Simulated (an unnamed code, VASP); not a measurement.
# W3C: VASP beside the unnamed code

```
W C
1.0
     4.26543    0.00000    0.00000
     0.00000    4.26543    0.00000
     0.00000    0.00000    3.08831
W C
3 1
Direct
  0.00000 0.50000 0.50000
  0.50000 0.00000 0.50000
  0.50000 0.50000 0.00000
  0.00000 0.00000 0.00000
```

Alike in both runs: functional PBE; k mesh 6 × 6 × 6; occupations gaussian, width 0.1 eV; no spin polarisation.

The unnamed code relaxed the structure, and its values are those at the end. VASP's run is a single point on that final structure, the one shown.

|  | VASP | unnamed code |
| --- | --- | --- |
| version | VASP 6.6.1 | unnamed code |
| potentials or method | VASP PAW PBE potentials, release 64 (W_sv, C) | scalar-relativistic, plane waves, PAW |
| plane-wave cutoff (eV) | 520 | 420 |
| valence electrons in the cell | 46 | 46 |

```tsv
	VASP	unnamed code	unnamed code less VASP
gap on the k mesh at the Fermi level (eV)	none	none	-
pressure (GPa)	0.8	0.0	-0.74
```

A gap of «none» marks a metal or a gap that the smearing closes. With one functional, cell and mesh, what is left measures potentials, basis and numerics.

Spin-orbit coupling is off throughout.

How long it took:

- unnamed code: 123 s of wall time on 1 thread (processor not recorded), started by `dft run input.yaml --threads 1 --pin off --max-ram 2560MiB --backend cpu --events-out ev --progress --plain --runs-dir out`.

Each time is that of a single run on a shared host, so it is rough. The unnamed code's time covers its whole relaxation, of 14 steps. The unnamed code was a development build.
